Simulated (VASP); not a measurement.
A run of VASP 6.6.1 is set up as follows.

INCAR

```
SYSTEM = ZrSi2
PREC = Accurate
ENCUT = 520
EDIFF = 1E-7
ISMEAR = 0
SIGMA = 0.05
LREAL = .False.
LASPH = .True.
NELM = 80
ALGO = Normal
ISIF = 2
LWAVE = .False.
LCHARG = .False.
GGA = PE
IVDW = 12
NBANDS = 29
```

Contents of KPOINTS:

```
Automatic mesh
0
Gamma
  6 6 6
  0 0 0
```

File POSCAR:

```
ZrSi2
1.0
    1.8426266362     -7.2638209921      0.0000000000
    1.8426266362      7.2638209921      0.0000000000
    0.0000000000      0.0000000000      3.6463055344
Zr Si
2 4
Direct
    0.6044468654      0.3955531346      0.2500000000
    0.3955531346      0.6044468654      0.7500000000
    0.9458503921      0.0541496079      0.2500000000
    0.0541496079      0.9458503921      0.7500000000
    0.2499938723      0.7500061277      0.2500000000
    0.7500061277      0.2499938723      0.7500000000
```

Potentials or basis: VASP PAW PBE potentials, release 64 (Zr_sv, Si).

The run is started by

```console
$ cat potpaw_PBE.64/Zr_sv/POTCAR potpaw_PBE.64/Si/POTCAR > POTCAR
$ mpirun -np 1 vasp_std > vasp.out
```

Task: Predict the dispersion energy per atom.

Result: -0.497 eV.

Task: Estimate the band gap on the k mesh.

Result: Zero (bands 20 and 21 overlap by 0.85 eV).

Forces in eV/Å, atoms in the order of the input:
```
Zr   0.000 -0.003  0.000
Zr   0.000  0.003  0.000
Si   0.000 -0.006  0.000
Si   0.000  0.006  0.000
Si   0.000  0.000  0.000
Si   0.000  0.000  0.000
```

Caveat: three body term missing.

Time and hardware: the PBE+D3(BJ) single point behind this (6 atoms in its input) took 2.3 min of wall time on one MPI rank of AMD EPYC 9R45 (Zen 5). The host was shared with other jobs.
